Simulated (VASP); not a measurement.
SiO2:

```
CELL_PARAMETERS angstrom
4.17730 0.00000 0.00000
0.00000 4.17730 0.00000
0.00000 0.00000 2.66520
ATOMIC_POSITIONS crystal
Si 0.00000 0.00000 0.00000
Si 0.50000 0.50000 0.50000
O 0.30590 0.30590 0.00000
O 0.19410 0.80590 0.50000
O 0.69410 0.69410 0.00000
O 0.80590 0.19410 0.50000
```

* Program: VASP 6.6.1
* Task: relaxation of cell and atoms
* Functional: PBE
* Dispersion: D3(BJ)
* Potentials or basis: VASP PAW PBE potentials, release 64 (Si, O)
* Cutoff: 600 eV
* k mesh: 6 × 6 × 8
* Occupations: gaussian, width 0.01 eV
* Spin: no spin polarisation

At the start: pressure 5.9 GPa; volume 7.75 Å³/atom.

Q: Where does the relaxation end?

A: Over 6 steps the energy falls by 2.6 meV/atom and the volume is 7.89 Å³/atom (+1.8 %); space group P4_2/mnm (No. 136, to 0.1 Å) before and after.

The path:
```
step  energy change (eV)  largest force (eV/Å)  pressure (GPa)  volume (Å³)
   1              0.0000                0.0998            5.87        46.51
   2              0.0135                0.2760           -7.26        48.44
   3             -0.0151                0.0680            0.07        47.31
   4             -0.0151                0.0649            0.18        47.29
   5             -0.0154                0.0200            0.09        47.34
   6             -0.0154                0.0006            0.11        47.33
```

Final structure:
```cif
data_structure
_symmetry_space_group_name_H-M 'P 1'
_symmetry_Int_Tables_number 1
_cell_length_a 4.1984
_cell_length_b 4.1984
_cell_length_c 2.6851
_cell_angle_alpha 90.000
_cell_angle_beta 90.000
_cell_angle_gamma 90.000
_cell_volume 47.33
loop_
_atom_site_label
_atom_site_type_symbol
_atom_site_fract_x
_atom_site_fract_y
_atom_site_fract_z
_atom_site_occupancy
Si1 Si 0.00000 0.00000 0.00000 1
Si2 Si 0.50000 0.50000 0.50000 1
O1 O 0.30592 0.30592 0.00000 1
O2 O 0.19408 0.80592 0.50000 1
O3 O 0.69408 0.69408 0.00000 1
O4 O 0.80592 0.19408 0.50000 1
```

Cost: the PBE+D3(BJ) cell relaxation behind this (6 atoms in its input) took 90 s of wall time on one MPI rank of AMD EPYC 9R45 (Zen 5). Launch command: `mpirun -np 1 vasp_std > vasp.out`. The host was shared with other jobs.
